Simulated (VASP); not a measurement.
# Be3CdS2 (C2/m) in VASP: relaxation of cell and atoms with PBE

Aim: the relaxation of cell and atoms of Be3CdS2 with PBE.

Program: VASP 6.6.1. These are calculated values, not measurements. Logs are shortened: lines on timing, memory, paths and dates and some standing lists are left out, and cuts for length are marked.

### 1 The cell of the first run

The structure is monoclinic, space group C2/m (No. 12). Conventional cell: a = 5.668 Å, b = 9.805 Å, c = 3.233 Å, α = 90.00°, β = 90.38°, γ = 90.00°. Within 3.0 Å of Be (site symmetry -1) lie 4 S at 2.29 to 2.30 Å and 4 Be at 2.83 Å. Within 3.1 Å of Be (site symmetry 2/m) lie 4 S at 2.31 Å and 4 Be at 2.83 Å. Within 4.3 Å of Cd (site symmetry 2/m) lie 2 Cd at 3.23 Å and 12 Be at 3.25 to 3.27 Å and 6 S at 3.26 to 3.28 Å. S (site symmetry 2) has 6 Be at 2.29 to 2.31 Å within 3.0 Å.

The cell was generated, and may not be a known phase.

### 2 Relaxation of cell and atoms, PBE

Contents of INCAR:

```
  PREC = Accurate
  ENCUT = 600
  EDIFF = 1E-7
  ISMEAR = 0
  SIGMA = 0.1
  LREAL = False
  LASPH = True
  NELM = 120
  ALGO = Normal
  ISIF = 3
  LWAVE = False
  LCHARG = False
  GGA = PE
  IBRION = 2
  NSW = 100
  EDIFFG = -0.01
  GGA_COMPAT = False
  NELMIN = 4
```

Contents of KPOINTS:

```
regular mesh
0
Gamma
  8 8 12
```

Contents of POSCAR:

```
Be3CdS2
1.0
    2.8337567600     -4.9027328000      0.0000000000
    2.8337567600      4.9027328000      0.0000000000
   -0.0214443100      0.0000000000      3.2332911100
Be Cd S
3 1 2
Direct
    0.0000000000      0.5000000000      0.5000000000
    0.5000000000      0.0000000000      0.5000000000
    0.5000000000      0.5000000000      0.5000000000
    0.0000000000      0.0000000000      0.0000000000
    0.6680000000      0.3320000000      0.0000000000
    0.3320000000      0.6680000000      0.0000000000
```

Potentials or basis: VASP PAW PBE potentials, release 64 (Be, Cd, S).

Command:

```bash
cat potpaw_PBE.64/Be/POTCAR potpaw_PBE.64/Cd/POTCAR potpaw_PBE.64/S/POTCAR > POTCAR
mpirun -np 1 vasp_std > vasp.out
```

OUTCAR:

```text
PREC = Accurate
   ENCUT = 600
   EDIFF = 1E-7
   ISMEAR = 0
   LREAL = False
   LASPH = True
   NELM = 120
   ISIF = 3
   GGA = PE
   IBRION = 2
   NSW = 100
   EDIFFG = -0.01
   NELMIN = 4

 ion  position               nearest neighbor table
   1  0.000  0.500  0.500-   6 2.29   5 2.29   5 2.30   6 2.30
   2  0.500  0.000  0.500-   5 2.29   6 2.29   5 2.30   6 2.30
   3  0.500  0.500  0.500-   5 2.31   6 2.31   5 2.31   6 2.31
   4  0.000  0.000  0.000-   5 3.26   6 3.26   5 3.28   6 3.28   5 3.28   6 3.28
   5  0.668  0.332  0.000-   1 2.29   2 2.29   1 2.30   2 2.30   3 2.31   3 2.31   4 3.26   4 3.28
                             4 3.28
   6  0.332  0.668  0.000-   2 2.29   1 2.29   1 2.30   2 2.30   3 2.31   3 2.31   4 3.26   4 3.28
                             4 3.28

  LATTYP: Found a base centered monoclinic cell.
 ALAT       =     5.6675135200
 B/A-ratio  =     1.7301177254
 C/A-ratio  =     0.5705080739
 COS(beta)  =    -0.0066322016

  Lattice vectors:

 A1 = (   2.8337567600,  -4.9027328000,   0.0000000000)
 A2 = (   2.8337567600,   4.9027328000,   0.0000000000)
 A3 = (  -0.0214443100,   0.0000000000,   3.2332911100)

Analysis of symmetry for initial positions (statically):
=====================================================================
 Subroutine PRICEL returns:
 Original cell was already a primitive cell.

 Routine SETGRP: Setting up the symmetry group for a
 base centered monoclinic supercell.

 Subroutine GETGRP returns: Found  4 space group operations
 (whereof  4 operations were pure point group operations)
 out of a pool of  4 trial point group operations.

The static configuration has the point symmetry C_2h.

Analysis of symmetry for dynamics (positions and initial velocities):
=====================================================================
 Subroutine PRICEL returns:
 Original cell was already a primitive cell.

 Routine SETGRP: Setting up the symmetry group for a
 base centered monoclinic supercell.

 Subroutine GETGRP returns: Found  4 space group operations
 (whereof  4 operations were pure point group operations)
 out of a pool of  4 trial point group operations.

The dynamic configuration has the point symmetry C_2h.

 Subroutine INISYM returns: Found  4 space group operations
 (whereof  4 operations are pure point group operations),
 and found     1 'primitive' translations

----------------------------------------------------------------------------------------

                                     Primitive cell

  volume of cell :      89.8412

  direct lattice vectors                    reciprocal lattice vectors
     2.833756760 -4.902732800  0.000000000     0.176444220 -0.101983938  0.001170239
     2.833756760  4.902732800  0.000000000     0.176444220  0.101983938  0.001170239
    -0.021444310  0.000000000  3.233291110     0.000000000  0.000000000  0.309282389

  length of vectors
     5.662770195  5.662770195  3.233362222     0.203800529  0.203800529  0.309282389

  position of ions in fractional coordinates (direct lattice)
     0.000000000  0.500000000  0.500000000
     0.500000000  0.000000000  0.500000000
     0.500000000  0.500000000  0.500000000
     0.000000000  0.000000000  0.000000000
     0.668000000  0.332000000  0.000000000
     0.332000000  0.668000000  0.000000000

  ion indices of the primitive-cell ions
   primitive index   ion index
                 1           1
                 2           2
                 3           3
                 4           4
                 5           5
                 6           6

----------------------------------------------------------------------------------------

 KPOINTS: regular mesh

Automatic generation of k-mesh.
 Grid dimensions read from file:
 generate k-points for:    8    8   12

 Generating k-lattice:

  Cartesian coordinates                     Fractional coordinates (reciprocal lattice)
     0.022055527 -0.012747992  0.000146280     0.125000000  0.000000000  0.000000000
     0.022055527  0.012747992  0.000146280     0.000000000  0.125000000  0.000000000
     0.000000000  0.000000000  0.025773532     0.000000000  0.000000000  0.083333333

  Length of vectors
     0.025475066  0.025475066  0.025773532

  Shift w.r.t. Gamma in fractional coordinates (k-lattice)
     0.000000000  0.000000000  0.000000000

 Subroutine IBZKPT returns following result:
 ===========================================

 Found    222 irreducible k-points:

 Following reciprocal coordinates:
            Coordinates               Weight
  0.000000  0.000000  0.000000      1.000000
  0.125000  0.000000 -0.000000      4.000000
  0.250000  0.000000 -0.000000      4.000000
  0.375000 -0.000000  0.000000      4.000000
  0.500000  0.000000 -0.000000      2.000000
  0.125000  0.125000 -0.000000      2.000000
[... 16 lines left out ...]
  0.125000  0.000000  0.083333      4.000000
  0.250000  0.000000  0.083333      4.000000
 [... further k-points ...]
   k-points           NKPTS =    222   k-points in BZ     NKDIM =    222   number of bands    NBANDS=     19
   number of dos      NEDOS =    301   number of ions     NIONS =      6
   total plane-waves  NPLWV =  64512
   dimension x,y,z NGX =    48 NGY =   48 NGZ =   28
   dimension x,y,z NGXF=    96 NGYF=   96 NGZF=   56
   ions per type =               3   1   2
   NGX,Y,Z   is equivalent  to a cutoff of  14.09, 14.09, 14.40 a.u.
   NGXF,Y,Z  is equivalent  to a cutoff of  28.18, 28.18, 28.79 a.u.
 SYSTEM =  unknown system
   PREC   = accura    normal or accurate (medium, high low for compatibility)
   ISTART =      0    job   : 0-new  1-cont  2-samecut
   ICHARG =      2    charge: 1-file 2-atom 10-const
   ISPIN  =      1    spin polarized calculation?
   LNONCOLLINEAR =      F non collinear calculations
   LSORBIT =      F    spin-orbit coupling
   LASPH  =      T    aspherical Exc in radial PAW
   ENCUT  =  600.0 eV  44.10 Ry    6.64 a.u.  11.31 11.31  6.46*2*pi/ulx,y,z
   NELM   =    120;   NELMIN=  4; NELMDL= -5     # of ELM steps
   EDIFF  = 0.1E-06   stopping-criterion for ELM
   LREAL  =      F    real-space projection
   EDIFFG = -.1E-01   stopping-criterion for IOM
   NSW    =    100    number of steps for IOM
   IBRION =      2    ionic relax: 0-MD 1-quasi-New 2-CG
   NFREE  =      1    steps in history (QN), initial steepest desc. (CG)
   ISIF   =      3    stress and relaxation
   ISYM   =      2    0-nonsym 1-usesym 2-fastsym
   POTIM  = 0.5000    time-step for ionic-motion
   TEBEG  =    0.0;   TEEND  =   0.0 temperature during run
   PSTRESS=    0.0 pullay stress
   NELECT =      30.0000    total number of electrons
   NUPDOWN=      -1.0000    fix difference up-down
   EMIN   =  10.00;   EMAX   =-10.00  energy-range for DOS
   EFERMI =   0.00;   METHOD = LEGACY
   ISMEAR =     0;   SIGMA  =   0.10  broadening in eV -4-tet -1-fermi 0-gaus
   EFERMI_NEDOS =   21; number of points for ismear=-14 and -15
   IALGO  =     38    algorithm
   IMIX   =      4    mixing-type and parameters
     AMIX     =   0.40;   BMIX     =  1.00
     AMIX_MAG =   1.60;   BMIX_MAG =  1.00
  volume/ion in A,a.u.               =      14.97       101.05
  Fermi-wavevector in a.u.,A,eV,Ry     =   1.135769  2.146292 17.551127  1.289971
  Thomas-Fermi vector in A             =   2.272474
   LORBIT       =      0    0 simple, 1 ext, 2 COOP (PROOUT), +10 PAW based schemes
   GGA     = PE    functional components
   LHFCALC =     F    Hartree Fock is set to
   AEXX    =    0.0000 exact exchange contribution
   IVDW    =     0    specifies the selected vdW correction
   LEPSILON=     F    determine dielectric tensor
   LRPA    =     F    only Hartree local field effects (RPA)
 conjugate gradient relaxation of ions
 non-spin polarized calculation
 Gauss-broadening in eV      SIGMA  =   0.10
  energy-cutoff  :      600.00
  volume of cell :       89.84
 maximum number of plane-waves:      3025
 NGX is ok and might be reduce to    48

--------------------------------------- Ionic step        1  -------------------------------------------

 number of electron      29.9999999 magnetization

 Free energy of the ion-electron system (eV)
  ---------------------------------------------------
  ext. energy  EPLUGINS =         0.00000000
  ---------------------------------------------------
  free energy    TOTEN  =       -19.14334257 eV

  energy without entropy =      -19.12330055  energy(sigma->0) =      -19.13332156

------------------------ aborting loop because EDIFF is reached ----------------------------------------

  FORCE on cell =-STRESS in cart. coord.  units (eV):
  Direction    XX          YY          ZZ          XY          YZ          ZX
  --------------------------------------------------------------------------------------
  -------------------------------------------------------------------------------------
  Total        0.1686558     -0.1057612     -5.3555072      0.0000000      0.0000000     -0.0776176
  in kB        3.0077114     -1.8860850    -95.5070863      0.0000000      0.0000000     -1.3841889
  external PRESSURE =     -31.4618200 kB  Pullay stress =       0.0000000 kB
[... 101 lines left out ...]
  FREE ENERGIE OF THE ION-ELECTRON SYSTEM (eV)
  ---------------------------------------------------
  free  energy   TOTEN  =       -19.2844624357 eV

  energy  without entropy=      -19.2654892344  energy(sigma->0) =      -19.27497584

 E-fermi :   5.5801     XC(G=0): -10.0463

 val. band max:        5.5797308411   @ k =  -0.1250  -0.3750   0.3333
 cond. band min:       5.5832795774   @ k =  -0.3750   0.3750   0.0000
 fundamental gap:      0.0035487363
 Fermi energy:         5.5801248480

 k-point     1 :       0.0000    0.0000    0.0000
  band No.  band energies     occupation
      1     -10.6492      2.00000
      2      -9.6630      2.00000
      3      -3.5617      2.00000
      4      -3.4911      2.00000
      5      -3.3685      2.00000
      6      -2.9194      2.00000
[... 505 lines left out ...]
      6      -2.9562      2.00000
[... 11 lines left out ...]
     18       8.3626      0.00000
     19       8.7103      0.00000

 [... further k-points ...]

[... ionic steps 4 to 41 ...]

--------------------------------------- Ionic step       42  -------------------------------------------

 number of electron      29.9999996 magnetization

------------------------ aborting loop because EDIFF is reached ----------------------------------------
[... 75 lines left out ...]
--------------------------------------- Ionic step       44  -------------------------------------------

 number of electron      29.9999996 magnetization

 Free energy of the ion-electron system (eV)
  ---------------------------------------------------
  ext. energy  EPLUGINS =         0.00000000
  ---------------------------------------------------
  free energy    TOTEN  =       -19.64929894 eV

  energy without entropy =      -19.64250530  energy(sigma->0) =      -19.64590212

 E-fermi :   5.2165     XC(G=0):  -9.8505

 val. band max:        5.2017598494   @ k =  -0.1250   0.2500   0.4167
 cond. band min:       5.2184608208   @ k =  -0.1250   0.1250   0.0000
 fundamental gap:      0.0167009715
 Fermi energy:         5.2165130961

 k-point     1 :       0.0000    0.0000    0.0000
  band No.  band energies     occupation
      1     -10.7762      2.00000
      2      -9.7643      2.00000
      3      -3.7649      2.00000
      4      -3.6989      2.00000
      5      -3.6125      2.00000
      6      -3.2761      2.00000
[... 505 lines left out ...]
      6      -3.3022      2.00000
[... 11 lines left out ...]
     18       7.7880      0.00000
     19       8.1595      0.00000

 [... further k-points ...]
[... 5 lines left out ...]
  --------------------------------------------------------------------------------------
  -------------------------------------------------------------------------------------
  Total       -0.0299581      0.0020188      0.0259022      0.0000000      0.0000000      0.0324249
  in kB       -0.5041099      0.0339714      0.4358614      0.0000000      0.0000000      0.5456200
  external PRESSURE =      -0.0114257 kB  Pullay stress =       0.0000000 kB
[... 21 lines left out ...]
  FREE ENERGIE OF THE ION-ELECTRON SYSTEM (eV)
  ---------------------------------------------------
  free  energy   TOTEN  =       -19.6492989413 eV

  energy  without entropy=      -19.6425053002  energy(sigma->0) =      -19.64590212

 reached required accuracy - stopping structural energy minimisation
```

Run time: 83 min. Hardware: 1 thread of Intel Xeon 6975P-C (Granite Rapids), shared host; peak memory 0.67 GiB.

What came out:

| Property | Result |
| --- | --- |
| Free energy | -19.6493 eV |
| Relaxed volume | 15.87 Å³/atom |
| Relaxed cell | a = 5.799 Å, b = 5.799 Å, c = 3.279 Å, α = 104.44°, β = 104.44°, γ = 107.71° |
| Space group after relaxing (to 0.1 Å) | C2/m (No. 12) |
| Energy gained by relaxing | 84.3 meV/atom |
| Ionic steps | 44 |
| Pressure after relaxing | 0.0 GPa |
| Band gap on the k mesh | zero (bands 15 and 16 overlap by 1.63 eV) |

The path:
```tsv
step	energy change (eV)	largest force (eV/Å)	pressure (GPa)	volume (Å³)
1	0.0000	0.0557	-3.15	89.84
3	-0.1411	0.0358	0.73	85.43
5	-0.1459	0.0097	0.21	86.15
7	-0.1473	0.0140	-0.07	86.54
9	-0.1548	0.1036	0.51	86.04
11	-0.1600	0.2832	1.86	85.07
13	-0.1601	0.2861	1.88	85.07
15	-0.1608	0.2984	1.95	85.03
17	-0.1629	0.3405	2.27	84.90
19	-0.1672	0.3793	2.79	84.76
21	-0.1987	0.3622	3.18	85.12
23	-0.2257	0.4166	7.36	85.37
25	-0.2443	0.2609	6.47	85.44
27	-0.2883	0.7473	6.45	88.05
29	-0.3326	0.6060	5.44	88.48
31	-0.4582	0.1563	-1.38	96.06
33	-0.4640	0.2331	-0.30	94.60
35	-0.4807	0.1606	-0.11	94.56
37	-0.4920	0.1607	0.91	94.25
39	-0.5037	0.0104	0.11	94.99
41	-0.5051	0.0194	-0.26	95.60
43	-0.5058	0.0293	0.03	95.26
44	-0.5060	0.0015	0.00	95.21
```

Final structure:
```
Be Cd S
1.0
     3.34345   -4.68310   -0.72235
     3.34345    4.68310   -0.72235
    -0.72714    0.00000    3.19757
Be Cd S
3 1 2
Cartesian
  1.3082 2.3416 1.2376
  1.3082 -2.3416 1.2376
  2.9799 0.0000 0.8764
  0.0000 0.0000 0.0000
  3.3434 -1.5202 -0.7223
  2.6163 1.5202 2.4752
```
